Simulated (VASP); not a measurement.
# Ti (P6_3/mmc) in VASP: notebook, part 3 of 3

VASP 6.6.1.

**4. Relaxation of shape and atoms at fixed volume, PBEsol**

The input, INCAR:

```
SYSTEM = Ti
  PREC = Accurate
  ENCUT = 500
  EDIFF = 1E-7
  ISMEAR = -1
  SIGMA = 0.08
  LREAL = .False.
  LASPH = .True.
  NELM = 120
  ALGO = Normal
  ISIF = 4
  LWAVE = .False.
  LCHARG = .False.
  GGA = PS
  IBRION = 2
  NSW = 50
  EDIFFG = -0.005
  GGA_COMPAT = .False.
  NELMIN = 4
```

The input, KPOINTS:

```
Automatic mesh
0
Gamma
  17 17 9
  0 0 0
```

The input, POSCAR:

```
Ti
1.0
    2.1378531122      0.0000000000      0.0000000000
   -1.0689265561      1.8514351047      0.0000000000
    0.0000000000      0.0000000000      3.3823210394
Ti
2
Direct
    0.3333333333      0.6666666667      0.2500000000
    0.6666666667      0.3333333333      0.7500000000
```

Potentials or basis: VASP PAW PBE potentials, release 64 (Ti_sv).

Started as:

```
$ cat potpaw_PBE.64/Ti_sv/POTCAR > POTCAR
$ mpirun -np 1 vasp_std > vasp.out
```

OUTCAR:

```text
SYSTEM = Ti
   PREC = Accurate
   ENCUT = 500
   EDIFF = 1E-7
   ISMEAR = -1
   LREAL = .False.
   LASPH = .True.
   NELM = 120
   ISIF = 4
   GGA = PS
   IBRION = 2
   NSW = 50
   EDIFFG = -0.005
   NELMIN = 4

 ion  position               nearest neighbor table
   1  0.333  0.667  0.250-   2 2.09   2 2.09   2 2.09   2 2.09   2 2.09   2 2.09
   2  0.667  0.333  0.750-   1 2.09   1 2.09   1 2.09   1 2.09   1 2.09   1 2.09

  LATTYP: Found a hexagonal cell.
 ALAT       =     2.1378531122
 C/A-ratio  =     1.5821110534

  Lattice vectors:

 A1 = (   2.1378531122,   0.0000000000,   0.0000000000)
 A2 = (  -1.0689265561,   1.8514351047,   0.0000000000)
 A3 = (   0.0000000000,   0.0000000000,   3.3823210394)

Analysis of symmetry for initial positions (statically):
=====================================================================
 Subroutine PRICEL returns:
 Original cell was already a primitive cell.

 Routine SETGRP: Setting up the symmetry group for a
 hexagonal supercell.

 Subroutine GETGRP returns: Found 24 space group operations
 (whereof 12 operations were pure point group operations)
 out of a pool of 24 trial point group operations.

The static configuration has the point symmetry D_3d.
 The point group associated with its full space group is D_6h.

Analysis of symmetry for dynamics (positions and initial velocities):
=====================================================================
 Subroutine PRICEL returns:
 Original cell was already a primitive cell.

 Routine SETGRP: Setting up the symmetry group for a
 hexagonal supercell.

 Subroutine GETGRP returns: Found 24 space group operations
 (whereof 12 operations were pure point group operations)
 out of a pool of 24 trial point group operations.

The dynamic configuration has the point symmetry D_3d.
 The point group associated with its full space group is D_6h.

 Subroutine INISYM returns: Found 24 space group operations
 (whereof 12 operations are pure point group operations),
 and found     1 'primitive' translations

----------------------------------------------------------------------------------------

                                     Primitive cell

  volume of cell :      13.3876

  direct lattice vectors                    reciprocal lattice vectors
     2.137853112  0.000000000  0.000000000     0.467758984  0.270060775  0.000000000
    -1.068926556  1.851435105  0.000000000     0.000000000  0.540121551  0.000000000
     0.000000000  0.000000000  3.382321039     0.000000000  0.000000000  0.295654962

  length of vectors
     2.137853112  2.137853112  3.382321039     0.540121551  0.540121551  0.295654962

  position of ions in fractional coordinates (direct lattice)
     0.333333333  0.666666667  0.250000000
     0.666666667  0.333333333  0.750000000

  ion indices of the primitive-cell ions
   primitive index   ion index
                 1           1
                 2           2

----------------------------------------------------------------------------------------

 KPOINTS: Automatic mesh
[... 48 lines left out ...]
  0.176471  0.176471  0.000000      6.000000
 [... further k-points ...]
   k-points           NKPTS =    165   k-points in BZ     NKDIM =    165   number of bands    NBANDS=     16
   number of dos      NEDOS =    301   number of ions     NIONS =      2
   total plane-waves  NPLWV =   7168
   dimension x,y,z NGX =    16 NGY =   16 NGZ =   28
   dimension x,y,z NGXF=    32 NGYF=   32 NGZF=   56
   ions per type =               2
   NGX,Y,Z   is equivalent  to a cutoff of  12.44, 12.44, 13.76 a.u.
   NGXF,Y,Z  is equivalent  to a cutoff of  24.88, 24.88, 27.52 a.u.
 SYSTEM =  Ti
   PREC   = accura    normal or accurate (medium, high low for compatibility)
   ISTART =      0    job   : 0-new  1-cont  2-samecut
   ICHARG =      2    charge: 1-file 2-atom 10-const
   ISPIN  =      1    spin polarized calculation?
   LNONCOLLINEAR =      F non collinear calculations
   LSORBIT =      F    spin-orbit coupling
   LASPH  =      T    aspherical Exc in radial PAW
   ENCUT  =  500.0 eV  36.75 Ry    6.06 a.u.   3.90  3.90  6.17*2*pi/ulx,y,z
   NELM   =    120;   NELMIN=  4; NELMDL= -5     # of ELM steps
   EDIFF  = 0.1E-06   stopping-criterion for ELM
   LREAL  =      F    real-space projection
   EDIFFG = -.5E-02   stopping-criterion for IOM
   NSW    =     50    number of steps for IOM
   IBRION =      2    ionic relax: 0-MD 1-quasi-New 2-CG
   NFREE  =      1    steps in history (QN), initial steepest desc. (CG)
   ISIF   =      4    stress and relaxation
   ISYM   =      2    0-nonsym 1-usesym 2-fastsym
   POTIM  = 0.5000    time-step for ionic-motion
   TEBEG  =    0.0;   TEEND  =   0.0 temperature during run
   PSTRESS=    0.0 pullay stress
   NELECT =      24.0000    total number of electrons
   NUPDOWN=      -1.0000    fix difference up-down
   EMIN   =  10.00;   EMAX   =-10.00  energy-range for DOS
   EFERMI =   0.00;   METHOD = LEGACY
   ISMEAR =    -1;   SIGMA  =   0.08  broadening in eV -4-tet -1-fermi 0-gaus
   EFERMI_NEDOS =   21; number of points for ismear=-14 and -15
   IALGO  =     38    algorithm
   IMIX   =      4    mixing-type and parameters
     AMIX     =   0.40;   BMIX     =  1.00
     AMIX_MAG =   1.60;   BMIX_MAG =  1.00
  volume/ion in A,a.u.               =       6.69        45.17
  Fermi-wavevector in a.u.,A,eV,Ry     =   1.988741  3.758175 53.812266  3.955090
  Thomas-Fermi vector in A             =   3.007066
   LORBIT       =      0    0 simple, 1 ext, 2 COOP (PROOUT), +10 PAW based schemes
   GGA     = PS    functional components
   LHFCALC =     F    Hartree Fock is set to
   AEXX    =    0.0000 exact exchange contribution
   IVDW    =     0    specifies the selected vdW correction
   LEPSILON=     F    determine dielectric tensor
   LRPA    =     F    only Hartree local field effects (RPA)
 conjugate gradient relaxation of ions
 non-spin polarized calculation
  energy-cutoff  :      500.00
  volume of cell :       13.39
 maximum number of plane-waves:       350
 NGX is ok and might be reduce to    16

--------------------------------------- Ionic step        1  -------------------------------------------

 number of electron      24.0000007 magnetization

 Free energy of the ion-electron system (eV)
  ---------------------------------------------------
  ext. energy  EPLUGINS =         0.00000000
  ---------------------------------------------------
  free energy    TOTEN  =        -2.24090639 eV

  energy without entropy =       -2.22306707  energy(sigma->0) =       -2.23198673

------------------------ aborting loop because EDIFF is reached ----------------------------------------

  FORCE on cell =-STRESS in cart. coord.  units (eV):
  Direction    XX          YY          ZZ          XY          YZ          ZX
  --------------------------------------------------------------------------------------
  -------------------------------------------------------------------------------------
  Total       34.9628508     34.9628508     38.8514360      0.0000000      0.0000000      0.0000000
  in kB     4184.2366129   4184.2366128   4649.6094361      0.0000000      0.0000000      0.0000000
  external PRESSURE =    4339.3608872 kB  Pullay stress =       0.0000000 kB
[... 239 lines left out ...]
--------------------------------------- Ionic step        8  -------------------------------------------

 number of electron      24.0000004 magnetization

 Free energy of the ion-electron system (eV)
  ---------------------------------------------------
  ext. energy  EPLUGINS =         0.00000000
  ---------------------------------------------------
  free energy    TOTEN  =        -2.60013705 eV

  energy without entropy =       -2.58535424  energy(sigma->0) =       -2.59274564

 E-fermi :  22.8710     XC(G=0): -17.0846

 val. band max:       22.8644754784   @ k =   0.1765   0.0000   0.0000
 cond. band min:      22.9055317045   @ k =   0.0000   0.0000   0.4444
 fundamental gap:      0.0410562261
 Fermi energy:        22.8709955018

 k-point     1 :       0.0000    0.0000    0.0000
  band No.  band energies     occupation
      1     -36.0829      2.00000
      2     -34.0400      2.00000
      3     -14.2897      2.00000
      4      -7.2150      2.00000
      5      -5.7843      2.00000
      6      -5.7843      2.00000
[... 433 lines left out ...]
      3     -12.0397      2.00000
      4     -11.0924      2.00000
      5     -10.9279      2.00000
      6      -7.9190      2.00000
[... 8 lines left out ...]
     15      25.7806      0.00000
     16      26.2609      0.00000

 [... further k-points ...]

------------------------ aborting loop because EDIFF is reached ----------------------------------------

  FORCE on cell =-STRESS in cart. coord.  units (eV):
  Direction    XX          YY          ZZ          XY          YZ          ZX
  --------------------------------------------------------------------------------------
  -------------------------------------------------------------------------------------
  Total       36.9556151     36.9556151     36.9545242     -0.0000000     -0.0000000      0.0000000
  in kB     4422.7239591   4422.7239582   4422.5934045     -0.0000000     -0.0000000      0.0000000
  external PRESSURE =    4422.6804406 kB  Pullay stress =       0.0000000 kB
[... 17 lines left out ...]
  FREE ENERGIE OF THE ION-ELECTRON SYSTEM (eV)
  ---------------------------------------------------
  free  energy   TOTEN  =        -2.6001370457 eV

  energy  without entropy=       -2.5853542442  energy(sigma->0) =       -2.59274564

 reached required accuracy - stopping structural energy minimisation
```

CONTCAR:

```text
Ti
   1.00000000000000
     2.0206270285455901    0.0000000000000000    0.0000000000000000
    -1.0103135142727950    1.7499143381083275    0.0000000000000000
     0.0000000000000000    0.0000000000000000    3.7861536620731373
  Ti
     2
Direct
     0.3333333332999970    0.6666666667000030    0.2500000000000000
     0.6666666667000030    0.3333333332999970    0.7500000000000000

  0.00000000E+00  0.00000000E+00  0.00000000E+00
  0.00000000E+00  0.00000000E+00  0.00000000E+00
```

It took 3.1 min on 1 thread of Intel Xeon 8481C, shared host; peak memory 0.15 GiB.

What came out:

- Free energy: -2.6001 eV
- Pressure after relaxing: 442.3 GPa
- Band gap on the k mesh: zero (bands 12 and 13 overlap by 2.01 eV)

Final structure:
```xyz
2
Lattice="2.0206 0.0000 0.0000 -1.0103 1.7499 0.0000 0.0000 0.0000 3.7862" Properties=species:S:1:pos:R:3 pbc="T T T"
Ti    0.0000    1.1666    0.9465
Ti    1.0103    0.5833    2.8396
```

Caveat: atoms lie so close that the PAW spheres overlap strongly, which falsifies energies and pressures; the PAW data sets were made with another functional, which shifts forces and pressure a little.

**5. Single point, PBEsol**

This run uses another cell than the first one, of 14.22 Å³/atom.

The input, INCAR:

```
SYSTEM = Ti
ALGO = Normal ; EDIFF = 1E-6
ENCUT = 500 ; GGA = PS
GGA_COMPAT = .FALSE. ; ISIF = 2
ISMEAR = -1 ; LASPH = .TRUE.
LCHARG = .TRUE. ; LELF = .TRUE.
LREAL = .FALSE. ; LVHAR = .TRUE.
LWAVE = .FALSE. ; NBANDS = 19
NELM = 120 ; PREC = Accurate
SIGMA = 0.08
```

The input, KPOINTS:

```
k-points
0
G
  17 17 9
  0 0 0
```

The input, POSCAR:

```
Ti
1.0
    2.7412127318      0.0000000000      0.0000000000
   -1.3706063659      2.3739598629      0.0000000000
    0.0000000000      0.0000000000      4.3716361208
Ti
2
Direct
    0.3333333333      0.6666666667      0.2500000000
    0.6666666667      0.3333333333      0.7500000000
```

Started as:

```
$ cat potpaw_PBE.64/Ti_sv/POTCAR > POTCAR
$ mpirun -np 1 vasp_std > vasp.out
```

It took 58 s on 1 thread of Intel Xeon 8481C, shared host; peak memory 0.19 GiB.

The run converged. Its results:

| Item | Value |
| --- | --- |
| Free energy | -16.3583 eV |
| Pressure | 24.7 GPa |
| Band gap on the k mesh | zero (bands 12 and 13 overlap by 1.20 eV) |

Levels at points of the mesh, in eV from the Fermi level:
```
           k point  band 9  band 10  band 11  band 12  band 13  band 14  band 15  band 16
(0.00, 0.00, 0.00)   -6.60    -3.22     0.87     0.87     0.99     1.45     1.53     1.53
```

Caveat: the cell stands under pressure; the PAW data sets were made with another functional, which shifts forces and pressure a little.

**6. Summary**

| task | level | U | cell | gap on the mesh (eV) | pressure (GPa) |
| --- | --- | --- | --- | --- | --- |
| single point | PBEsol+D3(BJ)+U | Ti d U = 6.0 eV | a = 2.007, b = 2.007, c = 3.839 Å, angles 90.0, 90.0, 120.0°, 2 atoms | none | 463.6 |
| single point | PBEsol | - | a = 2.009, b = 2.009, c = 3.829 Å, angles 90.0, 90.0, 120.0°, 2 atoms | none | 445.6 |
| relaxation of shape and atoms at fixed volume | PBEsol | - | relaxed from a = 2.138, b = 2.138, c = 3.382 Å, angles 90.0, 90.0, 120.0°, 2 atoms | none | 442.3 |
| single point | PBEsol | - | a = 2.741, b = 2.741, c = 4.372 Å, angles 90.0, 90.0, 120.0°, 2 atoms | none | 24.7 |

Alike in all rows: potentials or basis VASP PAW PBE potentials, release 64 (Ti_sv); no spin polarisation; k mesh 17 × 17 × 9; cutoff (eV) 500; smearing fermi-dirac 0.08 eV.

Caveats: the PAW data sets were made with another functional, which shifts forces and pressure a little; atoms lie so close that the PAW spheres overlap strongly, which falsifies energies and pressures (at least some runs); three body term missing (at least some runs); the stress differs along the axes, from 444 to 473 GPa (at least some runs); the dispersion term is far too large for a dense solid, which distorts pressure and volume (at least some runs); U without spin polarisation on a metal has little footing (at least some runs); the U is typed as a test and isn't derived for this compound (at least some runs).

Absolute energies hang on the potentials; compare differences alone.

The gap in the log of VASP goes by the Fermi energy; the results here count the filled bands.